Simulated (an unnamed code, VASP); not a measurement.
**MgO: VASP beside the unnamed code**

Contents of INCAR:

```
SYSTEM = MgO
  ALGO = Normal
  EDIFF = 1E-7
  ENCUT = 520
  ISIF = 2
  ISMEAR = 0
  LASPH = .TRUE.
  LCHARG = .FALSE.
  LREAL = .FALSE.
  LWAVE = .FALSE.
  NBANDS = 36
  NELM = 80
  PREC = Accurate
  SIGMA = 0.05
```

Contents of KPOINTS:

```
k-points
0
G
  4 4 4
  0 0 0
```

POSCAR

```
MgO
1.0
    5.5230736673      0.0000000000      0.0000000000
    0.0000000000      5.5230736673      0.0000000000
    0.0000000000      0.0000000000      5.5230736673
Mg O
6 6
Direct
    0.2500000000     -0.0211748472      0.5000000000
    0.0000000000      0.5211748472      0.2500000000
    0.5000000000      0.7500000000      0.0000000000
    0.7500000000     -0.0211748472      0.5000000000
    0.0000000000      0.5211748472      0.7500000000
    0.5000000000      0.2500000000      0.0000000000
    0.2500000000      0.4800132067      0.0000000000
    0.5000000000      0.0199867933      0.2500000000
    0.0000000000      0.7500000000      0.5000000000
    0.7500000000      0.4800132067      0.0000000000
    0.5000000000      0.0199867933      0.7500000000
    0.0000000000      0.2500000000      0.5000000000
```

Input for the unnamed code:

```yaml
crystal:
  lattice:
    - [5.5230736673, 0.0, 0.0]
    - [0.0, 5.5230736673, 0.0]
    - [0.0, 0.0, 5.5230736673]
  atoms:
    - { symbol: Mg, position: [0.25, -0.0211748472, 0.5] }
    - { symbol: Mg, position: [0.0, 0.5211748472, 0.25] }
    - { symbol: Mg, position: [0.5, 0.75, 0.0] }
    - { symbol: Mg, position: [0.75, -0.0211748472, 0.5] }
    - { symbol: Mg, position: [0.0, 0.5211748472, 0.75] }
    - { symbol: Mg, position: [0.5, 0.25, 0.0] }
    - { symbol: O, position: [0.25, 0.4800132067, 0.0] }
    - { symbol: O, position: [0.5, 0.0199867933, 0.25] }
    - { symbol: O, position: [0.0, 0.75, 0.5] }
    - { symbol: O, position: [0.75, 0.4800132067, 0.0] }
    - { symbol: O, position: [0.5, 0.0199867933, 0.75] }
    - { symbol: O, position: [0.0, 0.25, 0.5] }
basis:
  ecutwfc: 520.0
kpoints:
  mp_grid: { grid: [4, 4, 4] }
hamiltonian:
  xc: lda
  pseudopotentials: { kind: paw, paw: { folder: soft_1 } }
scf:
  occupations: { method: gaussian, width: 0.05 }
output:
  forces: true
  stress: true
  eigenvalues: true
```

Change from the starting cell: mode 14 frozen in at -0.043 Å and mode 24 at -0.144 Å (largest displacements).

Alike in both runs: task single point; functional LDA; k mesh 4 × 4 × 4; occupations gaussian, width 0.05 eV; no spin polarisation.

```csv
,VASP,unnamed code
version,VASP 6.6.1,unnamed code
potentials or method,"VASP PAW LDA potentials, release 64 (Mg, O), cutoff 520 eV","scalar-relativistic, plane waves, PAW"
valence electrons in the cell,48,96
```

|  | VASP | unnamed code | unnamed code less VASP |
| --- | --- | --- | --- |
| gap on the k mesh at the Fermi level (eV) | 2.49 | 2.51 | +0.019 |
| least direct gap on the mesh (eV) | 2.53 | 2.55 | +0.018 |
| pressure (GPa) | 0.0 | 0.7 | +0.66 |
| traceless stress, the component that is largest in VASP (GPa) | -0.76 | -0.77 | -0.012 |
| rms of the force components (eV/Å) | 1.033 | 1.011 | -0.0222 |

LDA's correlation is that of Perdew and Zunger in VASP and of Perdew and Wang (1992) in the unnamed code. Atom by atom the forces differ by 0.023 eV/Å (rms over components). VASP's potentials hold 48 valence electrons a cell and the unnamed code's 96, so a difference there can come from the potentials and not from the codes.

Run times:

- unnamed code: 6.6 s of wall time on 4 threads of an Arm Neoverse V1, started by `dft run input.yaml --threads 4 --pin off --max-ram 8192MiB --backend cpu --events-out ev --progress --plain --runs-dir out`.

Each time is that of a single run on a host shared with other jobs, which can slow it. A run may also have computed things that aren't shown. The unnamed code was a development build.
